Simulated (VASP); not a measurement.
Set up this calculation in VASP 6.6.1, as the native input.

```
Task                   : single point
Functional             : LDA
Potentials or basis    : VASP PAW LDA potentials, release 64 (P)
Cutoff                 : 500 eV
k mesh                 : 9 × 9 × 9
Occupations            : fermi-dirac, width 0.02 eV
Spin                   : no spin polarisation
Dipole correction      : no
Further INCAR settings : ALGO = Normal; EDIFF = 1e-06; NBANDS = 12
```

The structure of P lies in POSCAR:

```
P
1.0
    1.7156054850      0.9905052886      2.9457614772
   -1.7156054850      0.9905052886      2.9457614772
    0.0000000000     -1.9810105772      2.9457614772
P
2
Direct
    0.2335553723      0.2335553723      0.2335553723
    0.7664446277      0.7664446277      0.7664446277
```

One way to write it, as run:

INCAR

```
ALGO = Normal
EDIFF = 1E-6
ENCUT = 500
GGA_COMPAT = F
ISIF = 2
ISMEAR = -1
LASPH = T
LCHARG = F
LREAL = F
LWAVE = F
NBANDS = 12
NELM = 120
PREC = Accurate
SIGMA = 0.02
```

KPOINTS

```
k-points
0
Gamma
  9 9 9
```

Potentials or basis: VASP PAW LDA potentials, release 64 (P).

The run is started by

```bash
$ cat potpaw_LDA.64/P/POTCAR > POTCAR
$ mpirun -np 1 vasp_std > vasp.out
```

It gave:

```
Pressure               : -1.3 GPa
Largest force          : 0.090 eV/Å
Band gap on the k mesh : zero (bands 5 and 6 overlap by 0.96 eV)
```

Run time: 20 s on 1 thread of Intel(R) Xeon(R) Platinum 8259CL CPU @ 2.50GHz (Skylake/Cascade Lake), on a shared host, peak memory 0.14 GiB.
